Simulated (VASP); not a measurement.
# CdS in VASP: single point with PBEsol

Aim: the single point of CdS with PBEsol.

Program: VASP 6.6.1. These are calculated values, not measurements. Logs are shortened: lines on timing, memory, paths and dates and some standing lists are left out, and cuts for length are marked.

### 1 The cell of the first run

The cell holds a slab with vacuum, 32 atoms: a = 6.711 Å, b = 4.124 Å, c = 39.188 Å, α = 90.00°, β = 90.00°, γ = 90.00°.

### 2 Single point, PBEsol

Input file INCAR:

```
SYSTEM = CdS
  ALGO = Normal
  EDIFF = 1E-7
  ENCUT = 520
  GGA = PS
  ISIF = 2
  ISMEAR = -1
  LASPH = .True.
  LCHARG = .False.
  LREAL = Auto
  LUSENCCL = .False.
  LWAVE = .False.
  NBANDS = 166
  NELM = 100
  PREC = Accurate
  SIGMA = 0.05
```

Input file KPOINTS:

```
k-points
0
Gamma
  4 6 1
  0 0 0
```

Input file POSCAR:

```
CdS
1.0
    0.0000000000      0.0000000000      6.7106280000
    4.1235010000      0.0000000000      0.0000000000
    0.0000000000     39.1877510000      0.0000000000
Cd S
16 16
Direct
    0.5534460000      0.4987970000      0.1804770000
    0.4958590000      0.9987880000      0.2589120000
    0.4954920000      0.4987600000      0.3487710000
    0.4960420000      0.9994260000      0.4396040000
    0.4957790000      0.4993440000      0.5307220000
    0.4943740000      0.9993880000      0.6220880000
    0.4899480000      0.4991920000      0.7139530000
    0.4895510000      0.9990980000      0.8075300000
    0.9898920000      0.9988500000      0.1924960000
    0.9902470000      0.4991180000      0.2860720000
    0.9946770000      0.9988390000      0.3779360000
    0.9958650000      0.4992420000      0.4693060000
    0.9958780000      0.9993520000      0.5604260000
    0.9951640000      0.4993130000      0.6512610000
    0.9955190000      0.9990870000      0.7411390000
    0.0531260000      0.4990520000      0.8195620000
    0.3723090000      0.9988290000      0.1972990000
    0.3683350000      0.4988230000      0.2882020000
    0.3713140000      0.9987900000      0.3789260000
    0.3723950000      0.4993870000      0.4699410000
    0.3723160000      0.9993320000      0.5611620000
    0.3713590000      0.4993790000      0.6526490000
    0.3716360000      0.9991870000      0.7449110000
    0.3916420000      0.4991060000      0.8392890000
    0.8919390000      0.4988730000      0.1607310000
    0.8719530000      0.9991010000      0.2551070000
    0.8716640000      0.4988550000      0.3473750000
    0.8724810000      0.9992320000      0.4388580000
    0.8723100000      0.4993460000      0.5300810000
    0.8710370000      0.9993040000      0.6211000000
    0.8680550000      0.4991020000      0.7118350000
    0.8719830000      0.9990470000      0.8027510000
```

Potentials or basis: VASP PAW PBE potentials, release 64 (Cd, S).

Command:

```sh
$ cat potpaw_PBE.64/Cd/POTCAR potpaw_PBE.64/S/POTCAR > POTCAR
$ mpirun -np 1 vasp_std > vasp.out
```

OUTCAR:

```text
SYSTEM = CdS
   EDIFF = 1E-7
   ENCUT = 520
   GGA = PS
   ISIF = 2
   ISMEAR = -1
   LASPH = .True.
   LREAL = Auto
   NELM = 100
   PREC = Accurate

 ion  position               nearest neighbor table
   1  0.553  0.499  0.180-  25 2.40  17 2.48  17 2.48   9 3.61   9 3.61   2 3.72   2 3.72
   2  0.496  0.999  0.259-  18 2.51  18 2.51  26 2.53  17 2.55   1 3.72   1 3.72
   3  0.495  0.499  0.349-  19 2.52  19 2.52  18 2.52  27 2.52
   4  0.496  0.999  0.440-  20 2.52  20 2.52  19 2.52  28 2.53
   5  0.496  0.499  0.531-  20 2.52  21 2.52  21 2.52  29 2.53
   6  0.494  0.999  0.622-  22 2.52  22 2.52  21 2.52  30 2.53
   7  0.490  0.499  0.714-  23 2.52  23 2.52  22 2.53  31 2.54
   8  0.490  0.999  0.808-  24 2.50  24 2.50  32 2.57  23 2.58  16 3.61  16 3.61
   9  0.990  0.999  0.192-  25 2.50  25 2.50  17 2.57  26 2.58   1 3.61   1 3.61
  10  0.990  0.499  0.286-  26 2.52  26 2.52  27 2.53  18 2.54
  11  0.995  0.999  0.378-  27 2.52  27 2.52  28 2.52  19 2.53
  12  0.996  0.499  0.469-  29 2.52  28 2.52  28 2.52  20 2.53
  13  0.996  0.999  0.560-  29 2.52  29 2.52  30 2.52  21 2.53
  14  0.995  0.499  0.651-  30 2.52  30 2.52  31 2.52  22 2.53
  15  0.996  0.999  0.741-  31 2.51  31 2.51  23 2.53  32 2.55  16 3.72  16 3.72
  16  0.053  0.499  0.820-  24 2.40  32 2.48  32 2.48   8 3.61   8 3.61  15 3.72  15 3.72
  17  0.372  0.999  0.197-   1 2.48   1 2.48   2 2.55   9 2.57
  18  0.368  0.499  0.288-   2 2.51   2 2.51   3 2.52  10 2.54
  19  0.371  0.999  0.379-   3 2.52   3 2.52   4 2.52  11 2.53
  20  0.372  0.499  0.470-   4 2.52   4 2.52   5 2.52  12 2.53
  21  0.372  0.999  0.561-   5 2.52   5 2.52   6 2.52  13 2.53
  22  0.371  0.499  0.653-   6 2.52   6 2.52  14 2.53   7 2.53
  23  0.372  0.999  0.745-   7 2.52   7 2.52  15 2.53   8 2.58
  24  0.392  0.499  0.839-  16 2.40   8 2.50   8 2.50
  25  0.892  0.499  0.161-   1 2.40   9 2.50   9 2.50
  26  0.872  0.999  0.255-  10 2.52  10 2.52   2 2.53   9 2.58
  27  0.872  0.499  0.347-  11 2.52  11 2.52   3 2.52  10 2.53
  28  0.872  0.999  0.439-  12 2.52  12 2.52  11 2.52   4 2.53
  29  0.872  0.499  0.530-  13 2.52  13 2.52  12 2.52   5 2.53
  30  0.871  0.999  0.621-  14 2.52  14 2.52  13 2.52   6 2.53
  31  0.868  0.499  0.712-  15 2.51  15 2.51  14 2.52   7 2.54
  32  0.872  0.999  0.803-  16 2.48  16 2.48  15 2.55   8 2.57

  LATTYP: Found a simple orthorhombic cell.
 ALAT       =     4.1235010000
 B/A-ratio  =     1.6274103001
 C/A-ratio  =     9.5035143680

  Lattice vectors:

 A1 = (  -4.1235010000,   0.0000000000,   0.0000000000)
 A2 = (   0.0000000000,   0.0000000000,   6.7106280000)
 A3 = (   0.0000000000,  39.1877510000,   0.0000000000)

Analysis of symmetry for initial positions (statically):
=====================================================================
 Subroutine PRICEL returns:
 Original cell was already a primitive cell.

 Routine SETGRP: Setting up the symmetry group for a
 simple orthorhombic supercell.

 Subroutine GETGRP returns: Found  1 space group operations
 (whereof  1 operations were pure point group operations)
 out of a pool of  8 trial point group operations.

The static configuration has the point symmetry C_1 .

Analysis of symmetry for dynamics (positions and initial velocities):
=====================================================================
 Subroutine PRICEL returns:
 Original cell was already a primitive cell.

 Routine SETGRP: Setting up the symmetry group for a
 simple orthorhombic supercell.

 Subroutine GETGRP returns: Found  1 space group operations
 (whereof  1 operations were pure point group operations)
 out of a pool of  8 trial point group operations.

The dynamic configuration has the point symmetry C_1 .

 Subroutine INISYM returns: Found  1 space group operations
 (whereof  1 operations are pure point group operations),
 and found     1 'primitive' translations

----------------------------------------------------------------------------------------

                                     Primitive cell

  volume of cell :    1084.3753

  direct lattice vectors                    reciprocal lattice vectors
     0.000000000  0.000000000  6.710628000     0.000000000  0.000000000  0.149017350
     4.123501000  0.000000000  0.000000000     0.242512370  0.000000000  0.000000000
     0.000000000 39.187751000  0.000000000     0.000000000  0.025518178  0.000000000

  length of vectors
     6.710628000  4.123501000 39.187751000     0.149017350  0.242512370  0.025518178

  position of ions in fractional coordinates (direct lattice)
[... 80 lines left out ...]
     0.040418728  0.000000000  0.000000000     0.000000000  0.166666667  0.000000000
     0.000000000  0.025518178  0.000000000     0.000000000  0.000000000  1.000000000

  Length of vectors
     0.037254337  0.040418728  0.025518178

  Shift w.r.t. Gamma in fractional coordinates (k-lattice)
     0.000000000  0.000000000  0.000000000

 Subroutine IBZKPT returns following result:
 ===========================================

 Found     14 irreducible k-points:

 Following reciprocal coordinates:
            Coordinates               Weight
  0.000000  0.000000  0.000000      1.000000
  0.250000  0.000000  0.000000      2.000000
  0.500000  0.000000  0.000000      1.000000
  0.000000  0.166667  0.000000      2.000000
  0.250000  0.166667  0.000000      2.000000
 -0.250000  0.166667  0.000000      2.000000
  0.500000  0.166667  0.000000      2.000000
  0.000000  0.333333  0.000000      2.000000
  0.250000  0.333333  0.000000      2.000000
 -0.250000  0.333333  0.000000      2.000000
  0.500000  0.333333  0.000000      2.000000
  0.000000  0.500000  0.000000      1.000000
  0.250000  0.500000  0.000000      2.000000
  0.500000  0.500000  0.000000      1.000000
   k-points           NKPTS =     14   k-points in BZ     NKDIM =     14   number of bands    NBANDS=    166
   number of dos      NEDOS =    301   number of ions     NIONS =     32
   total plane-waves  NPLWV = 470400
   dimension x,y,z NGX =    50 NGY =   32 NGZ =  294
   dimension x,y,z NGXF=   100 NGYF=   64 NGZF=  588
   ions per type =              16  16
   NGX,Y,Z   is equivalent  to a cutoff of  12.39, 12.90, 12.47 a.u.
   NGXF,Y,Z  is equivalent  to a cutoff of  24.77, 25.80, 24.94 a.u.
 SYSTEM =  CdS
   PREC   = accura    normal or accurate (medium, high low for compatibility)
   ISTART =      0    job   : 0-new  1-cont  2-samecut
   ICHARG =      2    charge: 1-file 2-atom 10-const
   ISPIN  =      1    spin polarized calculation?
   LNONCOLLINEAR =      F non collinear calculations
   LSORBIT =      F    spin-orbit coupling
   LASPH  =      T    aspherical Exc in radial PAW
   ENCUT  =  520.0 eV  38.22 Ry    6.18 a.u.  12.48  7.67 72.86*2*pi/ulx,y,z
   NELM   =    100;   NELMIN=  2; NELMDL= -5     # of ELM steps
   EDIFF  = 0.1E-06   stopping-criterion for ELM
   LREAL  =      T    real-space projection
   EDIFFG = 0.1E-05   stopping-criterion for IOM
   NSW    =      0    number of steps for IOM
   IBRION =     -1    ionic relax: 0-MD 1-quasi-New 2-CG
   NFREE  =      0    steps in history (QN), initial steepest desc. (CG)
   ISIF   =      2    stress and relaxation
   ISYM   =      2    0-nonsym 1-usesym 2-fastsym
   POTIM  = 0.5000    time-step for ionic-motion
   TEBEG  =    0.0;   TEEND  =   0.0 temperature during run
   PSTRESS=    0.0 pullay stress
   NELECT =     288.0000    total number of electrons
   NUPDOWN=      -1.0000    fix difference up-down
   EMIN   =  10.00;   EMAX   =-10.00  energy-range for DOS
   EFERMI =   0.00;   METHOD = LEGACY
   ISMEAR =    -1;   SIGMA  =   0.05  broadening in eV -4-tet -1-fermi 0-gaus
   EFERMI_NEDOS =   21; number of points for ismear=-14 and -15
   IALGO  =     38    algorithm
   IMIX   =      4    mixing-type and parameters
     AMIX     =   0.40;   BMIX     =  1.00
     AMIX_MAG =   1.60;   BMIX_MAG =  1.00
  volume/ion in A,a.u.               =      33.89       228.68
  Fermi-wavevector in a.u.,A,eV,Ry     =   1.052315  1.988587 15.066643  1.107367
  Thomas-Fermi vector in A             =   2.187393
   LORBIT       =      0    0 simple, 1 ext, 2 COOP (PROOUT), +10 PAW based schemes
   GGA     = PS    functional components
   LHFCALC =     F    Hartree Fock is set to
   AEXX    =    0.0000 exact exchange contribution
   IVDW    =     0    specifies the selected vdW correction
   LEPSILON=     F    determine dielectric tensor
   LRPA    =     F    only Hartree local field effects (RPA)
 non-spin polarized calculation
  energy-cutoff  :      520.00
  volume of cell :     1084.38
 maximum number of plane-waves:     29295
 NGX is ok and might be reduce to    50

 number of electron     287.9999987 magnetization

 Free energy of the ion-electron system (eV)
  ---------------------------------------------------
  ext. energy  EPLUGINS =         0.00000000
  ---------------------------------------------------
  free energy    TOTEN  =      -107.71941031 eV

  energy without entropy =     -107.71940894  energy(sigma->0) =     -107.71940963

 E-fermi :  -0.0375     XC(G=0):  -7.0979

 val. band max:       -0.6429423619   @ k =   0.0000   0.0000   0.0000
 cond. band min:       0.5266948443   @ k =   0.0000   0.0000   0.0000
 fundamental gap:      1.1696372062
 Fermi energy:        -0.0374631024

 k-point     1 :       0.0000    0.0000    0.0000
  band No.  band energies     occupation
      1     -13.1397      2.00000
      2     -13.1080      2.00000
      3     -13.0569      2.00000
      4     -12.9894      2.00000
      5     -12.9121      2.00000
      6     -12.8319      2.00000
[... 2215 lines left out ...]
    155       3.2482      0.00000
    156       3.2486      0.00000
 [bands above 156 left out]

------------------------ aborting loop because EDIFF is reached ----------------------------------------

  FORCE on cell =-STRESS in cart. coord.  units (eV):
  Direction    XX          YY          ZZ          XY          YZ          ZX
  --------------------------------------------------------------------------------------
  -------------------------------------------------------------------------------------
  Total        1.0595427      1.6343688      2.0384189     -0.0020351      0.0054838      0.0039090
  in kB        1.5654869      2.4147993      3.0117880     -0.0030069      0.0081024      0.0057756
  external PRESSURE =       2.3306914 kB  Pullay stress =       0.0000000 kB

 VOLUME and BASIS-vectors are now :
 -----------------------------------------------------------------------------
  energy-cutoff  :      520.00
  volume of cell :     1084.38
      direct lattice vectors                 reciprocal lattice vectors
     0.000000000  0.000000000  6.710628000     0.000000000  0.000000000  0.149017350
     4.123501000  0.000000000  0.000000000     0.242512370  0.000000000  0.000000000
     0.000000000 39.187751000  0.000000000     0.000000000  0.025518178  0.000000000

 POSITION                                       TOTAL-FORCE (eV/Angst)
 -----------------------------------------------------------------------------------
      2.05679      7.07249      3.71397         0.000501      0.002444     -0.000347
      4.11850     10.14618      3.32753         0.000318     -0.021216      0.002432
      2.05664     13.66755      3.32506         0.000646      0.004543      0.004083
      4.12113     17.22709      3.32875        -0.001049      0.001650      0.000949
      2.05905     20.79780      3.32699        -0.000820      0.003091     -0.001248
      4.12098     24.37823      3.31756        -0.000413      0.005973     -0.004192
[... 24 lines left out ...]
      2.05805     27.89521      5.82519        -0.001778     -0.000271     -0.010315
      4.11957     31.45801      5.85155         0.001403      0.010424     -0.022407
 -----------------------------------------------------------------------------------
    total drift:                                0.000672      0.002177      0.030577

  FREE ENERGIE OF THE ION-ELECTRON SYSTEM (eV)
  ---------------------------------------------------
  free  energy   TOTEN  =      -107.7194103082 eV

  energy  without entropy=     -107.7194089445  energy(sigma->0) =     -107.71940963
```

Wall time 8.6 min (1 × NVIDIA H100 80GB with 1 thread of AMD EPYC 7R13 (Zen 3), shared host); peak memory 2.7 GiB.

Results:

```yaml
Free_energy: -107.7194 eV
Largest_force: 0.062 eV/Å
Band_gap_on_the_k_mesh: 1.17 eV
```

Forces on the atoms (eV/Å):
```
Cd   0.001  0.002  0.000
Cd   0.000 -0.021  0.002
Cd   0.001  0.005  0.004
Cd  -0.001  0.002  0.001
Cd  -0.001  0.003 -0.001
Cd   0.000  0.006 -0.004
Cd   0.000  0.002 -0.001
Cd   0.001 -0.001 -0.014
Cd   0.001 -0.001 -0.014
Cd   0.000 -0.002 -0.001
Cd   0.000 -0.005 -0.006
Cd  -0.001 -0.003 -0.001
Cd   0.000 -0.001  0.001
Cd   0.000 -0.004  0.005
Cd   0.000  0.019  0.002
Cd   0.000 -0.002 -0.001
S    0.000 -0.012 -0.023
S   -0.001  0.000 -0.009
S    0.002  0.001 -0.006
S   -0.001  0.000 -0.001
S    0.002  0.000  0.000
S   -0.001  0.000  0.004
S    0.001 -0.007  0.013
S   -0.001  0.049  0.037
S   -0.002 -0.048  0.038
S    0.000  0.009  0.013
S    0.000  0.001  0.003
S    0.002  0.000  0.000
S    0.000 -0.001 -0.001
S    0.001 -0.001 -0.006
S   -0.002  0.000 -0.010
S    0.001  0.010 -0.022
```

Levels at points of the mesh, in eV from the valence-band top:
```tsv
k point	band 140	band 141	band 142	band 143	band 144	band 145	band 146	band 147	band 148	band 149
(0.00, 0.00, 0.00)	-0.19	-0.16	-0.16	0.00	0.00	1.17	1.53	1.95	2.38	2.72
(0.50, 0.00, 0.00)	-0.56	-0.37	-0.37	-0.36	-0.36	2.74	2.74	2.89	2.89	3.08
(0.00, 0.50, 0.00)	-1.03	-0.99	-0.90	-0.85	-0.83	3.54	3.55	3.59	3.66	3.73
(0.50, 0.50, 0.00)	-1.28	-1.27	-1.27	-1.02	-1.02	3.23	3.23	3.36	3.36	3.46
```

Caveat: there is no dipole correction, which matters where the two faces differ; the PAW data sets were made with another functional, which shifts forces and pressure a little.
